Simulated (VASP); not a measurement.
# LiH4BrO2 (P1) in VASP: electric field gradients with PBE

Aim: the electric field gradients of LiH4BrO2 with PBE.

Program: VASP 6.6.1. These are calculated values, not measurements. Logs are shortened: lines on timing, memory, paths and dates and some standing lists are left out, and cuts for length are marked.

**1. The cell of the first run**

The typed cell holds 16 atoms: a = 5.300 Å, b = 6.397 Å, c = 6.406 Å, α = 63.69°, β = 82.04°, γ = 65.57°.

**2. Electric field gradients, PBE (atom 3 (H) moved by 0.15 Å)**

INCAR reads:

```
SYSTEM = LiH4BrO2
PREC = Accurate ; ENCUT = 520
EDIFF = 1E-8 ; ISMEAR = -1
SIGMA = 0.02 ; LREAL = Auto
LASPH = .True. ; NELM = 100
ALGO = Normal ; ISIF = 2
LWAVE = .False. ; LCHARG = .False.
GGA = PE ; LEFG = .True.
NBANDS = 40
```

KPOINTS reads:

```
Automatic mesh
0
Gamma
  5 4 4
  0 0 0
```

POSCAR reads:

```
LiH4BrO2
1.0
    5.3001000000      0.0000000000      0.0000000000
    2.6459800000      5.8241200000      0.0000000000
    0.8866700000      2.7153300000      5.7339000000
Li H Br O
2 8 2 4
Direct
    0.3064018713      0.3853483894      0.4803294589
    0.6935981287      0.6146516106      0.5196705411
    1.0183661457      0.8875542486      0.2778502226
   -0.0312238502      0.1382007152      0.7221497774
    0.7965058181      0.3466190687      0.2816488497
    0.2034941819      0.6533809313      0.7183511503
    0.5848582313      0.6153231198      0.1314196163
    0.4151417687      0.3846768802      0.8685803837
    0.9265350745      0.7656335212      0.1342911759
    0.0734649255      0.2343664788      0.8657088241
    0.2492718304      0.1235761328      0.2284765723
    0.7507281696      0.8764238672      0.7715234277
    0.9842710272      0.7213065247      0.2938519734
    0.0157289728      0.2786934753      0.7061480266
    0.6168213517      0.4780276124      0.2900084671
    0.3831786483      0.5219723876      0.7099915329
```

Potentials or basis: VASP PAW PBE potentials, release 64 (Li_sv, H, Br, O).

Run with:

```sh
$ cat potpaw_PBE.64/Li_sv/POTCAR potpaw_PBE.64/H/POTCAR potpaw_PBE.64/Br/POTCAR potpaw_PBE.64/O/POTCAR > POTCAR
$ mpirun -np 1 vasp_std > vasp.out
```

OUTCAR:

```text
SYSTEM = LiH4BrO2
   PREC = Accurate
   ENCUT = 520
   EDIFF = 1E-8
   ISMEAR = -1
   LREAL = Auto
   LASPH = .True.
   NELM = 100
   ISIF = 2
   GGA = PE

 ion  position               nearest neighbor table
   1  0.306  0.385  0.480-  15 2.04  13 2.05  14 2.08  16 2.17
   2  0.694  0.615  0.520-  16 2.04  14 2.05  13 2.08  15 2.17
   3  0.018  0.888  0.278-  13 1.11
   4  0.969  0.138  0.722-  14 0.99
   5  0.797  0.347  0.282-  15 0.99
   6  0.203  0.653  0.718-  16 0.99
   7  0.585  0.615  0.131-  15 0.98
   8  0.415  0.385  0.869-  16 0.98
   9  0.927  0.766  0.134-  13 0.99
  10  0.073  0.234  0.866-  14 0.99
  11  0.249  0.124  0.228-
  12  0.751  0.876  0.772-
  13  0.984  0.721  0.294-   9 0.99   3 1.11   1 2.05   2 2.08
  14  0.016  0.279  0.706-   4 0.99  10 0.99   2 2.05   1 2.08
  15  0.617  0.478  0.290-   7 0.98   5 0.99   1 2.04   2 2.17
  16  0.383  0.522  0.710-   8 0.98   6 0.99   2 2.04   1 2.17

  LATTYP: Found a triclinic cell.
 ALAT       =     7.7284533112
 B/A-ratio  =     1.2436277571
 C/A-ratio  =     2.6716085062
 COS(alpha) =     0.0010039587
 COS(beta)  =     0.6538688988
 COS(gamma) =     0.7484108561

  Lattice vectors:

 A1 = (  -4.4134300000,   2.7153300000,   5.7339000000)
 A2 = (  -7.0594100000,  -3.1087900000,   5.7339000000)
 A3 = (   1.7652000000,  17.0789000000,  11.4678000000)

Analysis of symmetry for initial positions (statically):
=====================================================================
 Subroutine PRICEL returns:
 Original cell was already a primitive cell.

 Routine SETGRP: Setting up the symmetry group for a
 triclinic supercell.

 Subroutine GETGRP returns: Found  1 space group operations
 (whereof  1 operations were pure point group operations)
 out of a pool of  2 trial point group operations.

The static configuration has the point symmetry C_1 .

Analysis of symmetry for dynamics (positions and initial velocities):
=====================================================================
 Subroutine PRICEL returns:
 Original cell was already a primitive cell.

 Routine SETGRP: Setting up the symmetry group for a
 triclinic supercell.

 Subroutine GETGRP returns: Found  1 space group operations
 (whereof  1 operations were pure point group operations)
 out of a pool of  2 trial point group operations.

The dynamic configuration has the point symmetry C_1 .

 Subroutine INISYM returns: Found  1 space group operations
 (whereof  1 operations are pure point group operations),
 and found     1 'primitive' translations

----------------------------------------------------------------------------------------

                                     Primitive cell

  volume of cell :     176.9964

  direct lattice vectors                    reciprocal lattice vectors
     5.300100000  0.000000000  0.000000000     0.188675685 -0.085718029  0.011416255
     2.645980000  5.824120000  0.000000000     0.000000000  0.171699759 -0.081309668
     0.886670000  2.715330000  5.733900000     0.000000000  0.000000000  0.174401367

  length of vectors
     5.300100000  6.396998041  6.405997963     0.207548610  0.189979129  0.174401367

  position of ions in fractional coordinates (direct lattice)
     0.306401871  0.385348389  0.480329459
     0.693598129  0.614651611  0.519670541
     0.018366146  0.887554249  0.277850223
     0.968776150  0.138200715  0.722149777
     0.796505818  0.346619069  0.281648850
     0.203494182  0.653380931  0.718351150
[... 8 lines left out ...]
     0.616821352  0.478027612  0.290008467
     0.383178648  0.521972388  0.709991533

  ion indices of the primitive-cell ions
   primitive index   ion index
                 1           1
                 2           2
                 3           3
                 4           4
[... 84 lines left out ...]
   EDIFF  = 0.1E-07   stopping-criterion for ELM
   LREAL  =      T    real-space projection
   EDIFFG = 0.1E-06   stopping-criterion for IOM
   NSW    =      0    number of steps for IOM
   IBRION =     -1    ionic relax: 0-MD 1-quasi-New 2-CG
   NFREE  =      0    steps in history (QN), initial steepest desc. (CG)
   ISIF   =      2    stress and relaxation
   ISYM   =      2    0-nonsym 1-usesym 2-fastsym
   POTIM  = 0.5000    time-step for ionic-motion
   TEBEG  =    0.0;   TEEND  =   0.0 temperature during run
   PSTRESS=    0.0 pullay stress
   NELECT =      52.0000    total number of electrons
   NUPDOWN=      -1.0000    fix difference up-down
   EMIN   =  10.00;   EMAX   =-10.00  energy-range for DOS
   EFERMI =   0.00;   METHOD = LEGACY
   ISMEAR =    -1;   SIGMA  =   0.02  broadening in eV -4-tet -1-fermi 0-gaus
   EFERMI_NEDOS =   21; number of points for ismear=-14 and -15
   IALGO  =     38    algorithm
   IMIX   =      4    mixing-type and parameters
     AMIX     =   0.40;   BMIX     =  1.00
     AMIX_MAG =   1.60;   BMIX_MAG =  1.00
  volume/ion in A,a.u.               =      11.06        74.65
  Fermi-wavevector in a.u.,A,eV,Ry     =   1.088315  2.056616 16.115130  1.184429
  Thomas-Fermi vector in A             =   2.224493
   LORBIT       =      0    0 simple, 1 ext, 2 COOP (PROOUT), +10 PAW based schemes
   GGA     = PE    functional components
   LHFCALC =     F    Hartree Fock is set to
   AEXX    =    0.0000 exact exchange contribution
   IVDW    =     0    specifies the selected vdW correction
   LEPSILON=     F    determine dielectric tensor
   LRPA    =     F    only Hartree local field effects (RPA)
 non-spin polarized calculation
  energy-cutoff  :      520.00
  volume of cell :      177.00
 maximum number of plane-waves:      4791
   NGX = 19   NGY = 23   NGZ = 23

 number of electron      52.0000004 magnetization

 Free energy of the ion-electron system (eV)
  ---------------------------------------------------
  ext. energy  EPLUGINS =         0.00000000
  ---------------------------------------------------
  free energy    TOTEN  =       -72.76614872 eV

  energy without entropy =      -72.76614872  energy(sigma->0) =      -72.76614872

 E-fermi :  -0.6908     XC(G=0):  -8.1288

 val. band max:       -1.1025737643   @ k =   0.0000   0.0000   0.0000
 cond. band min:       3.3579122740   @ k =   0.0000   0.0000   0.0000
 fundamental gap:      4.4604860384
 Fermi energy:        -0.6908154435

 k-point     1 :       0.0000    0.0000    0.0000
  band No.  band energies     occupation
      1     -44.1012      2.00000
      2     -44.0876      2.00000
      3     -20.7068      2.00000
      4     -20.5488      2.00000
      5     -20.4416      2.00000
      6     -19.7812      2.00000
[... 973 lines left out ...]
     37       9.1516      0.00000
     38       9.4995      0.00000

 [... further k-points ...]

 [bands above 38 left out]

------------------------ aborting loop because EDIFF is reached ----------------------------------------

  FORCE on cell =-STRESS in cart. coord.  units (eV):
  Direction    XX          YY          ZZ          XY          YZ          ZX
  --------------------------------------------------------------------------------------
  -------------------------------------------------------------------------------------
  Total       -0.3315039     -1.0331822      1.0469101     -1.7618627      0.1355457      0.4486828
  in kB       -3.0007838     -9.3523988      9.4766642    -15.9484382      1.2269639      4.0614914
  external PRESSURE =      -0.9588395 kB  Pullay stress =       0.0000000 kB

 VOLUME and BASIS-vectors are now :
 -----------------------------------------------------------------------------
  energy-cutoff  :      520.00
  volume of cell :      177.00
      direct lattice vectors                 reciprocal lattice vectors
     5.300100000  0.000000000  0.000000000     0.188675685 -0.085718029  0.011416255
     2.645980000  5.824120000  0.000000000     0.000000000  0.171699759 -0.081309668
     0.886670000  2.715330000  5.733900000     0.000000000  0.000000000  0.174401367

 POSITION                                       TOTAL-FORCE (eV/Angst)
 -----------------------------------------------------------------------------------
      3.06948      3.54857      2.75416         0.005993      0.103514     -0.026304
      5.76327      4.99088      2.97974         0.023812     -0.027141     -0.024955
      2.69215      5.92368      1.59317        -1.473740     -2.626112      0.177858
      6.14060      2.76577      4.14073        -0.059859     -0.067190     -0.014569
      5.38844      2.78352      1.61495         0.033473     -0.021320      0.032806
      3.44431      5.75593      4.11895        -0.052247      0.069470     -0.036798
[... 8 lines left out ...]
      4.79121      3.57156      1.66288        -0.033189     -0.044699      0.041081
      4.04154      4.96789      4.07102         0.036107     -0.027865     -0.004617
 -----------------------------------------------------------------------------------
    total drift:                                0.000020     -0.000003     -0.000057

  FREE ENERGIE OF THE ION-ELECTRON SYSTEM (eV)
  ---------------------------------------------------
  free  energy   TOTEN  =       -72.7661487151 eV

  energy  without entropy=      -72.7661487151  energy(sigma->0) =      -72.76614872

 Electric field gradients (V/A^2)
---------------------------------------------------------------------
 ion       V_xx      V_yy      V_zz      V_xy      V_xz      V_yz
---------------------------------------------------------------------
   1      -0.369     0.562    -0.193     0.038     0.581     0.193
   2      -0.443     0.680    -0.237     0.000     0.647     0.088
   3      -2.120     6.983    -4.863     9.136     0.145    -1.073
   4       0.808    14.214   -15.022    26.093    -1.587    -3.351
   5      -0.383    15.667   -15.284   -25.412    -1.397     0.260
   6      -0.382    15.608   -15.226   -25.328    -1.414     0.222
[... 8 lines left out ...]
  15     -68.095    24.560    43.535   -93.643   -10.738   -68.312
  16     -68.270    23.777    44.492   -93.284   -11.096   -69.063
---------------------------------------------------------------------

 Electric field gradients after diagonalization (V/A^2)
 (convention: |V_zz| > |V_xx| > |V_yy|)
----------------------------------------------------------------------
 ion       V_xx      V_yy      V_zz     asymmetry (V_yy - V_xx)/ V_zz
----------------------------------------------------------------------
   1       0.653     0.222    -0.876       0.492
   2       0.694     0.303    -0.997       0.392
   3      -7.931    -4.746    12.678       0.251
   4     -19.577   -15.137    34.715       0.128
   5     -19.247   -15.066    34.312       0.122
   6     -19.204   -14.989    34.193       0.123
[... 8 lines left out ...]
  15     121.839    16.442  -138.281       0.762
  16     122.094    16.525  -138.619       0.762
----------------------------------------------------------------------

           NMR quadrupolar parameters

 Cq : quadrupolar parameter    Cq=e*Q*V_zz/h
 eta: asymmetry parameters     (V_yy - V_xx)/ V_zz
 Q  : nuclear electric quadrupole moment in mb (millibarn)
----------------------------------------------------------------------
 ion       Cq(MHz)       eta       Q (mb)
----------------------------------------------------------------------
   1      -0.002       0.492       1.000
   2      -0.002       0.392       1.000
   3       0.031       0.251       1.000
   4       0.084       0.128       1.000
   5       0.083       0.122       1.000
   6       0.083       0.123       1.000
[... 8 lines left out ...]
  15      -0.334       0.762       1.000
  16      -0.335       0.762       1.000
----------------------------------------------------------------------
```

Wall time 7.6 min (1 thread of Intel Xeon Platinum 8488C (Sapphire Rapids), shared host); peak memory 0.39 GiB.

What came out:

```yaml
Free_energy: -72.7661 eV
Largest_force: 3.017 eV/Å
Band_gap_on_the_k_mesh: 4.46 eV, direct
```

Forces in eV/Å, atoms in the order of the input:
```
Li   0.006  0.104 -0.026
Li   0.024 -0.027 -0.025
H   -1.474 -2.626  0.178
H   -0.060 -0.067 -0.015
H    0.033 -0.021  0.033
H   -0.052  0.069 -0.037
H   -0.020  0.073 -0.067
H    0.025 -0.048  0.041
H    0.033  0.066 -0.062
H    0.036  0.028  0.035
Br  -0.104 -0.031  0.031
Br  -0.020 -0.006 -0.028
O    1.555  2.536 -0.072
O    0.014  0.024 -0.021
O   -0.033 -0.045  0.041
O    0.036 -0.028 -0.005
```

Levels at points of the mesh, in eV from the valence-band top:
```
           k point  band 22  band 23  band 24  band 25  band 26  band 27  band 28  band 29  band 30  band 31
(0.00, 0.00, 0.00)    -0.60    -0.49    -0.38    -0.17     0.00     4.46     6.55     7.81     7.95     8.30
(0.00, 0.50, 0.00)    -0.92    -0.66    -0.47    -0.33    -0.09     5.89     6.45     7.43     8.49     8.55
(0.00, 0.00, 0.50)    -0.64    -0.59    -0.47    -0.30    -0.15     5.57     6.70     7.49     8.13     8.27
(0.00, 0.50, 0.50)    -0.94    -0.71    -0.43    -0.33    -0.10     5.87     6.56     7.44     7.94     8.45
```

Electric field gradients, principal values (V/Å²):
| atom | least | middle | greatest (by size) |
| --- | --- | --- | --- |
| 1 Li | 0.222 | 0.653 | -0.876 |
| 2 Li | 0.303 | 0.694 | -0.997 |
| 3 H | -4.746 | -7.931 | 12.678 |
| 4 H | -15.137 | -19.577 | 34.715 |
| 5 H | -15.066 | -19.247 | 34.312 |
| 6 H | -14.989 | -19.204 | 34.193 |
| 7 H | -16.601 | -20.495 | 37.095 |
| 8 H | -16.645 | -20.562 | 37.207 |
| 9 H | -15.368 | -19.591 | 34.958 |
| 10 H | -15.155 | -19.592 | 34.747 |
| 11 Br | -16.205 | -52.589 | 68.794 |
| 12 Br | -2.392 | -32.376 | 34.769 |
| 13 O | 19.742 | 122.175 | -141.917 |
| 14 O | 15.547 | 120.612 | -136.159 |
| 15 O | 16.442 | 121.839 | -138.281 |
| 16 O | 16.525 | 122.094 | -138.619 |

Caveat: the cell differs from its parent crystal (atom 3 (H) moved by 0.15 Å); the cutoff is under 1.25 times the usual one of these potentials, so pressure, stress and relaxed cells hold a basis-set (Pulay) error; without QUAD_EFG the Cq values of the log hold for a quadrupole moment of 1 mb, not for the nuclei; forces of over 1 eV/Å act on the atoms, so gaps and moduli don't describe the material at rest.
